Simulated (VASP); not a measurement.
# TiO2 (C2/c) in VASP: a series of runs

Runs on TiO2. Level: r2SCAN. Tasks: single point.

All numbers are computed with VASP 6.6.1; they aren't measurements. Logs are shortened: lines on timing, memory, paths and dates and some standing lists are left out, and cuts for length are marked.

## (1) The cell of the first run

The typed cell holds 6 atoms: a = 3.778 Å, b = 3.778 Å, c = 5.235 Å, α = 111.12°, β = 111.12°, γ = 90.00°.

## (2) Single point, r2SCAN (strain -0.0600 x Voigt [0, 0, 1, 0, 0, 0])

POSCAR

```
TiO2
1.0
    2.6711600402     -2.6712510909     -0.0189583139
    2.6711600402      2.6712510909     -0.0189583139
   -2.6353413730      0.0000000000      4.5233245356
Ti O
2 4
Direct
    0.1249747467      0.8750252533      0.2500000000
    0.8750252533      0.1249747467      0.7500000000
    0.3322819419      0.0822483592      0.6645446501
    0.6677180581      0.9177516408      0.3354553499
    0.9177516408      0.6677180581      0.8354553499
    0.0822483592      0.3322819419      0.1645446501
```

INCAR.step1

```
ALGO = Normal
EDIFF = 1E-4
ENCUT = 520
GGA = PE
ISMEAR = 0
LASPH = True
LCHARG = False
LREAL = False
LWAVE = True
NBANDS = 33
NELM = 60
PREC = Accurate
SIGMA = 0.05
```

INCAR.step2

```
ALGO = Normal
EDIFF = 1E-7
ENCUT = 520
ISIF = 2
ISMEAR = 0
ISTART = 1
LASPH = True
LCHARG = True
LELF = True
LMIXTAU = True
LREAL = False
LVHAR = True
LWAVE = False
METAGGA = R2SCAN
NBANDS = 33
NELM = 60
PREC = Accurate
SIGMA = 0.05
```

KPOINTS

```
k-points
0
Gamma
  6 6 6
```

Potentials or basis: VASP PAW PBE potentials, release 64 (Ti_sv, O).

On the command line:

```sh
$ cat potpaw_PBE.64/Ti_sv/POTCAR potpaw_PBE.64/O/POTCAR > POTCAR
$ cp INCAR.step1 INCAR
$ mpirun -np 1 vasp_std > vasp.out
$ cp INCAR.step2 INCAR
$ mpirun -np 1 vasp_std > vasp.out
```

OUTCAR:

```text
EDIFF = 1E-7
   ENCUT = 520
   ISIF = 2
   ISMEAR = 0
   ISTART = 1
   LASPH = True
   LREAL = False
   METAGGA = R2SCAN
   NELM = 60
   PREC = Accurate

 ion  position               nearest neighbor table
   1  0.125  0.875  0.250-   3 1.87   5 1.87   4 1.93   6 1.93   4 1.93   6 1.93
   2  0.875  0.125  0.750-   4 1.87   6 1.87   5 1.93   3 1.93   5 1.93   3 1.93
   3  0.332  0.082  0.665-   1 1.87   2 1.93   2 1.93
   4  0.668  0.918  0.335-   2 1.87   1 1.93   1 1.93
   5  0.918  0.668  0.835-   1 1.87   2 1.93   2 1.93
   6  0.082  0.332  0.165-   2 1.87   1 1.93   1 1.93

  LATTYP: Found a base centered monoclinic cell.
 ALAT       =     5.3424546336
 B/A-ratio  =     1.0000089001
 C/A-ratio  =     0.9798913748
 COS(beta)  =    -0.5095253535

  Lattice vectors:

 A1 = (   2.6711600402,  -2.6712510909,  -0.0189583139)
 A2 = (   2.6711600402,   2.6712510909,  -0.0189583139)
 A3 = (  -2.6353413730,   0.0000000000,   4.5233245356)

Analysis of symmetry for initial positions (statically):
=====================================================================
 Subroutine PRICEL returns:
 Original cell was already a primitive cell.

 Routine SETGRP: Setting up the symmetry group for a
 base centered monoclinic supercell.

 Subroutine GETGRP returns: Found  4 space group operations
 (whereof  2 operations were pure point group operations)
 out of a pool of  4 trial point group operations.

The static configuration has the point symmetry S_2 .
 The point group associated with its full space group is C_2h.

Analysis of symmetry for dynamics (positions and initial velocities):
=====================================================================
 Subroutine PRICEL returns:
 Original cell was already a primitive cell.

 Routine SETGRP: Setting up the symmetry group for a
 base centered monoclinic supercell.

 Subroutine GETGRP returns: Found  4 space group operations
 (whereof  2 operations were pure point group operations)
 out of a pool of  4 trial point group operations.

The dynamic configuration has the point symmetry S_2 .
 The point group associated with its full space group is C_2h.

 Subroutine INISYM returns: Found  4 space group operations
 (whereof  2 operations are pure point group operations),
 and found     1 'primitive' translations

----------------------------------------------------------------------------------------

                                     Primitive cell

  volume of cell :      64.2840

  direct lattice vectors                    reciprocal lattice vectors
     2.671160040 -2.671251091 -0.018958314     0.187961819 -0.187178211  0.109508737
     2.671160040  2.671251091 -0.018958314     0.187961819  0.187178211  0.109508737
    -2.635341373  0.000000000  4.523324536     0.001575584  0.000000000  0.221994286

  length of vectors
     3.777702710  3.777702710  5.235025215     0.286979950  0.286979950  0.221999878

  position of ions in fractional coordinates (direct lattice)
     0.124974747  0.875025253  0.250000000
     0.875025253  0.124974747  0.750000000
     0.332281942  0.082248359  0.664544650
     0.667718058  0.917751641  0.335455350
     0.917751641  0.667718058  0.835455350
     0.082248359  0.332281942  0.164544650

  ion indices of the primitive-cell ions
   primitive index   ion index
                 1           1
                 2           2
                 3           3
                 4           4
                 5           5
                 6           6

----------------------------------------------------------------------------------------

 KPOINTS: k-points

Automatic generation of k-mesh.
 Grid dimensions read from file:
 generate k-points for:    6    6    6

 Generating k-lattice:

  Cartesian coordinates                     Fractional coordinates (reciprocal lattice)
     0.031326970 -0.031196368  0.018251456     0.166666667  0.000000000  0.000000000
     0.031326970  0.031196368  0.018251456     0.000000000  0.166666667  0.000000000
     0.000262597  0.000000000  0.036999048     0.000000000  0.000000000  0.166666667

  Length of vectors
     0.047829992  0.047829992  0.036999980

  Shift w.r.t. Gamma in fractional coordinates (k-lattice)
     0.000000000  0.000000000  0.000000000

 Subroutine IBZKPT returns following result:
 ===========================================

 Found     68 irreducible k-points:

 Following reciprocal coordinates:
            Coordinates               Weight
  0.000000  0.000000  0.000000      1.000000
  0.166667  0.000000 -0.000000      4.000000
  0.333333  0.000000 -0.000000      4.000000
  0.500000  0.000000 -0.000000      2.000000
  0.166667  0.166667 -0.000000      2.000000
  0.333333  0.166667 -0.000000      4.000000
[... 16 lines left out ...]
 -0.333333  0.166667  0.166667      4.000000
 -0.166667  0.166667  0.166667      4.000000
 [... further k-points ...]
   k-points           NKPTS =     68   k-points in BZ     NKDIM =     68   number of bands    NBANDS=     33
   number of dos      NEDOS =    301   number of ions     NIONS =      6
   total plane-waves  NPLWV =  31360
   dimension x,y,z NGX =    28 NGY =   28 NGZ =   40
   dimension x,y,z NGXF=    56 NGYF=   56 NGZF=   80
   ions per type =               2   4
   NGX,Y,Z   is equivalent  to a cutoff of  12.32, 12.32, 12.70 a.u.
   NGXF,Y,Z  is equivalent  to a cutoff of  24.64, 24.64, 25.41 a.u.
 SYSTEM =  unknown system
   PREC   = accura    normal or accurate (medium, high low for compatibility)
   ISTART =      1    job   : 0-new  1-cont  2-samecut
   ICHARG =      0    charge: 1-file 2-atom 10-const
   ISPIN  =      1    spin polarized calculation?
   LNONCOLLINEAR =      F non collinear calculations
   LSORBIT =      F    spin-orbit coupling
   LASPH  =      T    aspherical Exc in radial PAW
   ENCUT  =  520.0 eV  38.22 Ry    6.18 a.u.   7.02  7.02  9.73*2*pi/ulx,y,z
   NELM   =     60;   NELMIN=  2; NELMDL=  0     # of ELM steps
   EDIFF  = 0.1E-06   stopping-criterion for ELM
   LREAL  =      F    real-space projection
   EDIFFG = 0.1E-05   stopping-criterion for IOM
   NSW    =      0    number of steps for IOM
   IBRION =     -1    ionic relax: 0-MD 1-quasi-New 2-CG
   NFREE  =      0    steps in history (QN), initial steepest desc. (CG)
   ISIF   =      2    stress and relaxation
   ISYM   =      2    0-nonsym 1-usesym 2-fastsym
   POTIM  = 0.5000    time-step for ionic-motion
   TEBEG  =    0.0;   TEEND  =   0.0 temperature during run
   PSTRESS=    0.0 pullay stress
   NELECT =      48.0000    total number of electrons
   NUPDOWN=      -1.0000    fix difference up-down
   EMIN   =  10.00;   EMAX   =-10.00  energy-range for DOS
   EFERMI =   0.00;   METHOD = LEGACY
   ISMEAR =     0;   SIGMA  =   0.05  broadening in eV -4-tet -1-fermi 0-gaus
   EFERMI_NEDOS =   21; number of points for ismear=-14 and -15
   IALGO  =     38    algorithm
   IMIX   =      4    mixing-type and parameters
     AMIX     =   0.40;   BMIX     =  1.00
     AMIX_MAG =   1.60;   BMIX_MAG =  1.00
  volume/ion in A,a.u.               =      10.71        72.30
  Fermi-wavevector in a.u.,A,eV,Ry     =   1.485209  2.806638 30.012363  2.205846
  Thomas-Fermi vector in A             =   2.598650
   LORBIT       =      0    0 simple, 1 ext, 2 COOP (PROOUT), +10 PAW based schemes
   METAGGA = R2SCAN    functional components
   LHFCALC =     F    Hartree Fock is set to
   AEXX    =    0.0000 exact exchange contribution
   IVDW    =     0    specifies the selected vdW correction
   LEPSILON=     F    determine dielectric tensor
   LRPA    =     F    only Hartree local field effects (RPA)
 non-spin polarized calculation
 Gauss-broadening in eV      SIGMA  =   0.05
  energy-cutoff  :      520.00
  volume of cell :       64.28
 maximum number of plane-waves:      1746
   NGX = 15   NGY = 15   NGZ = 19

 number of electron      48.0000000 magnetization

 Free energy of the ion-electron system (eV)
  ---------------------------------------------------
  ext. energy  EPLUGINS =         0.00000000
  ---------------------------------------------------
  free energy    TOTEN  =       -69.41625367 eV

  energy without entropy =      -69.41625367  energy(sigma->0) =      -69.41625367

 E-fermi :   3.8350     XC(G=0): -11.7781

 val. band max:        3.4419235417   @ k =   0.5000   0.5000  -0.0000
 cond. band min:       6.1377229935   @ k =   0.0000   0.0000   0.0000
 fundamental gap:      2.6957994519
 Fermi energy:         3.8349704621

 k-point     1 :       0.0000    0.0000    0.0000
  band No.  band energies     occupation
      1     -54.7437      2.00000
      2     -54.6468      2.00000
      3     -30.3653      2.00000
      4     -29.9500      2.00000
      5     -29.9500      2.00000
      6     -29.8368      2.00000
[... 25 lines left out ...]
     32       9.4874      0.00000
     33      10.2555      0.00000

 k-point     2 :       0.1667    0.0000   -0.0000
  band No.  band energies     occupation
      1     -54.7383      2.00000
      2     -54.6510      2.00000
      3     -30.3543      2.00000
      4     -30.0077      2.00000
      5     -29.9539      2.00000
      6     -29.8530      2.00000
[... 25 lines left out ...]
     32       9.9409      0.00000
     33      10.5450      0.00000

 k-point     3 :       0.3333    0.0000   -0.0000
  band No.  band energies     occupation
      1     -54.7254      2.00000
      2     -54.6613      2.00000
      3     -30.3289      2.00000
      4     -30.1072      2.00000
      5     -29.9608      2.00000
      6     -29.8786      2.00000
[... 25 lines left out ...]
     32      10.2273      0.00000
     33      11.1438      0.00000

 k-point     4 :       0.5000    0.0000   -0.0000
  band No.  band energies     occupation
      1     -54.7170      2.00000
      2     -54.6685      2.00000
      3     -30.3116      2.00000
      4     -30.1584      2.00000
      5     -29.9638      2.00000
      6     -29.8869      2.00000
[... 673 lines left out ...]
     32      11.0545      0.00000
     33      11.5062      0.00000

 k-point    23 :      -0.3333    0.1667    0.1667
  band No.  band energies     occupation
      1     -54.7247      2.00000
      2     -54.6607      2.00000
      3     -30.3435      2.00000
      4     -30.1175      2.00000
      5     -29.9784      2.00000
      6     -29.9048      2.00000
[... 25 lines left out ...]
     32      10.8794      0.00000
     33      11.2727      0.00000

 k-point    24 :      -0.1667    0.1667    0.1667
  band No.  band energies     occupation
      1     -54.7304      2.00000
      2     -54.6577      2.00000
      3     -30.3297      2.00000
      4     -30.0526      2.00000
      5     -29.9762      2.00000
      6     -29.8661      2.00000
[... 25 lines left out ...]
     32      10.5177      0.00000
     33      10.6523      0.00000

 [... further k-points ...]

------------------------ aborting loop because EDIFF is reached ----------------------------------------

  FORCE on cell =-STRESS in cart. coord.  units (eV):
  Direction    XX          YY          ZZ          XY          YZ          ZX
  --------------------------------------------------------------------------------------
  -------------------------------------------------------------------------------------
  Total        4.5629242      4.5628373     14.6846463      0.0000000      0.0000000      0.0331805
  in kB      113.7237090    113.7215425    365.9917139      0.0000000      0.0000000      0.8269709
  external PRESSURE =     197.8123218 kB  Pullay stress =       0.0000000 kB

 VOLUME and BASIS-vectors are now :
 -----------------------------------------------------------------------------
  energy-cutoff  :      520.00
  volume of cell :       64.28
      direct lattice vectors                 reciprocal lattice vectors
     2.671160040 -2.671251091 -0.018958314     0.187961819 -0.187178211  0.109508737
     2.671160040  2.671251091 -0.018958314     0.187961819  0.187178211  0.109508737
    -2.635341373  0.000000000  4.523324536     0.001575584  0.000000000  0.221994286

 POSITION                                       TOTAL-FORCE (eV/Angst)
 -----------------------------------------------------------------------------------
      2.01232      2.00357      1.11187        -0.000000     -0.006570     -0.000000
      0.69465     -2.00357      3.37354        -0.000000      0.006570      0.000000
     -0.64403     -0.66790      2.99809         0.009212      0.004742      1.697076
      3.35100      0.66790      1.48732        -0.009212     -0.004742     -1.697076
      2.03333     -0.66790      3.74898        -0.009212      0.004742     -1.697076
      0.67365      0.66790      0.73643         0.009212     -0.004742      1.697076
 -----------------------------------------------------------------------------------
    total drift:                                0.000000      0.000000     -0.000000

  FREE ENERGIE OF THE ION-ELECTRON SYSTEM (eV)
  ---------------------------------------------------
  free  energy   TOTEN  =       -69.4162536682 eV

  energy  without entropy=      -69.4162536682  energy(sigma->0) =      -69.41625367
```

Wall time 11 min (1 thread of Intel Xeon 8259CL, shared host); peak memory 0.26 GiB.

What came out:

| Property | Result |
| --- | --- |
| Free energy | -69.4163 eV |
| Pressure | 19.8 GPa |
| Largest force | 1.697 eV/Å |
| Band gap on the k mesh | 2.70 eV (least direct gap 2.98 eV) |

Forces on the atoms (eV/Å):
```
Ti   0.000 -0.007  0.000
Ti   0.000  0.007  0.000
O    0.009  0.005  1.697
O   -0.009 -0.005 -1.697
O   -0.009  0.005 -1.697
O    0.009 -0.005  1.697
```

Levels at points of the mesh, in eV from the valence-band top:
```csv
k point,band 20,band 21,band 22,band 23,band 24,band 25,band 26,band 27,band 28,band 29
"(0.00, 0.00, 0.00)",-0.56,-0.48,-0.48,-0.46,-0.46,2.70,3.70,4.91,4.91,4.92
"(0.50, 0.00, 0.00)",-2.01,-1.91,-0.97,-0.58,-0.46,3.93,4.35,4.45,4.59,5.19
"(0.50, 0.50, 0.00)",-2.79,-1.96,-1.96,0.00,0.00,4.25,4.25,4.74,4.74,5.73
"(0.00, 0.00, 0.50)",-1.24,-1.13,-1.13,-0.04,-0.04,3.18,3.18,4.71,4.71,5.18
"(0.50, 0.00, 0.50)",-2.01,-1.91,-0.97,-0.58,-0.45,3.93,4.35,4.44,4.60,5.19
"(0.50, 0.50, 0.50)",-2.79,-1.96,-1.96,0.00,0.00,4.25,4.25,4.74,4.74,5.73
```

Caveat: the cell differs from its parent crystal (strain -0.0600 x Voigt [0, 0, 1, 0, 0, 0]); the stress differs along the axes, from 11 to 37 GPa; the PAW data sets were made with another functional, which shifts forces and pressure a little. A k mesh can miss the band edges.

## (3) Single point, r2SCAN (strain -0.0450 x Voigt [0, 0, 1, 0, 0, 0])

POSCAR: that of step 2 with these lines changed.

```diff
@@ -2,5 +2,5 @@
 1.0
-    2.6711600402     -2.6712510909     -0.0189583139
-    2.6711600402      2.6712510909     -0.0189583139
-   -2.6353413730      0.0000000000      4.5233245356
+    2.6711600402     -2.6712510909     -0.0192608401
+    2.6711600402      2.6712510909     -0.0192608401
+   -2.6353413730      0.0000000000      4.5955052463
 Ti O
```

INCAR.step1

```
SYSTEM = TiO2
ALGO = Normal
EDIFF = 1E-4
ENCUT = 520
GGA = PE
ISMEAR = 0
LASPH = .True.
LCHARG = .False.
LREAL = .False.
LWAVE = .True.
NBANDS = 33
NELM = 60
PREC = Accurate
SIGMA = 0.05
```

INCAR.step2

```
SYSTEM = TiO2
ALGO = Normal
EDIFF = 1E-6
ENCUT = 520
ISIF = 2
ISMEAR = 0
ISTART = 1
LASPH = .True.
LCHARG = .False.
LMIXTAU = .True.
LREAL = .False.
LWAVE = .False.
METAGGA = R2SCAN
NBANDS = 33
NELM = 60
PREC = Accurate
SIGMA = 0.05
```

KPOINTS

```
k-points
0
Gamma
  6 6 6
  0 0 0
```

Potentials or basis: VASP PAW PBE potentials, release 64 (Ti_sv, O).

On the command line:

```sh
$ cat potpaw_PBE.64/Ti_sv/POTCAR potpaw_PBE.64/O/POTCAR > POTCAR
$ cp INCAR.step1 INCAR
$ mpirun -np 1 vasp_std > vasp.out
$ cp INCAR.step2 INCAR
$ mpirun -np 1 vasp_std > vasp.out
```

Run time: 11 min. Hardware: 1 thread of Intel Xeon 8259CL, shared host; peak memory 0.25 GiB.

Results (log left out):

| Item | Value |
| --- | --- |
| Free energy | -69.6160 eV |
| Pressure | 14.3 GPa |
| Largest force | 1.164 eV/Å |
| Band gap on the k mesh | 2.67 eV (least direct gap 2.96 eV) |

Forces on the atoms (eV/Å):
```
Ti   0.000 -0.004  0.000
Ti   0.000  0.004  0.000
O    0.006  0.004  1.164
O   -0.006 -0.004 -1.164
O   -0.006  0.004 -1.164
O    0.006 -0.004  1.164
```

Stress tensor (GPa, compression positive):
```
 8.63  0.00  0.05
 0.00  8.63  0.00
 0.05  0.00 25.49
```

Levels at points of the mesh, in eV from the valence-band top:
| k point | band 21 | band 22 | band 23 | band 24 | band 25 | band 26 | band 27 | band 28 |
| --- | --- | --- | --- | --- | --- | --- | --- | --- |
| (0.00, 0.00, 0.00) | -0.53 | -0.53 | -0.46 | -0.46 | 2.67 | 3.60 | 4.80 | 4.80 |
| (0.50, 0.00, 0.00) | -1.95 | -0.96 | -0.63 | -0.51 | 3.87 | 4.27 | 4.33 | 4.46 |
| (0.50, 0.50, 0.00) | -1.98 | -1.98 | 0.00 | 0.00 | 4.13 | 4.13 | 4.61 | 4.61 |
| (0.00, 0.00, 0.50) | -1.15 | -1.15 | -0.04 | -0.04 | 3.12 | 3.12 | 4.58 | 4.58 |
| (0.50, 0.00, 0.50) | -1.95 | -0.96 | -0.63 | -0.51 | 3.87 | 4.27 | 4.33 | 4.46 |
| (0.50, 0.50, 0.50) | -1.98 | -1.98 | 0.00 | 0.00 | 4.13 | 4.13 | 4.61 | 4.61 |

Caveat: the cell differs from its parent crystal (strain -0.0450 x Voigt [0, 0, 1, 0, 0, 0]); the stress differs along the axes, from 9 to 25 GPa; the PAW data sets were made with another functional, which shifts forces and pressure a little. A k mesh can miss the band edges.

[end of part 1 of 2]
